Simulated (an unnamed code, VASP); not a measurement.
Two plane-wave programs on YCl2

```
CELL_PARAMETERS angstrom
6.30074 0.00000 0.00000
0.00000 6.49259 0.00000
0.00000 0.00000 4.24088
ATOMIC_POSITIONS crystal
Y 0.00000 0.00000 0.00000
Y 0.50000 0.50000 0.50000
Cl 0.27500 0.32500 0.00000
Cl 0.72500 0.67500 0.00000
Cl 0.77500 0.17500 0.50000
Cl 0.22500 0.82500 0.50000
```

Alike in both runs: task single point; functional PBE; dispersion D3(BJ); k mesh 3 × 3 × 4; non-collinear spin, spin-orbit coupling.

```csv
,VASP,unnamed code
version,VASP 6.6.1,unnamed code
potentials or method,"VASP PAW PBE potentials, release 64 (Y_sv, Cl)",PAW plane waves
plane-wave cutoff (eV),520,420
occupations,"fermi-dirac, width 0.1 eV",fermi-dirac
valence electrons in the cell,50,50
```

|  | VASP | unnamed code | unnamed code less VASP |
| --- | --- | --- | --- |
| pressure (GPa) | -3.2 | -3.2 | +0.01 |
| traceless stress, the component that is largest in VASP (GPa) | -2.45 | -2.46 | -0.009 |
| rms of the force components (eV/Å) | 0.010 | 0.010 | +0.0003 |

Atom by atom the forces differ by 0.001 eV/Å (rms over components).

The k mesh is coarse, so the values compare programs but aren't converged.

Time and hardware:

- unnamed code: 25 s of wall time on 1 thread of an Arm Neoverse V2, started by `dft run input.yaml --threads 1 --pin off --max-ram 2560MiB --backend cpu --events-out ev --progress --plain --runs-dir out`.

Each time is that of a single run on a host shared with other jobs, which can slow it. A run may also have computed things that aren't shown. The unnamed code was a development build. These times show the scale of the cost.
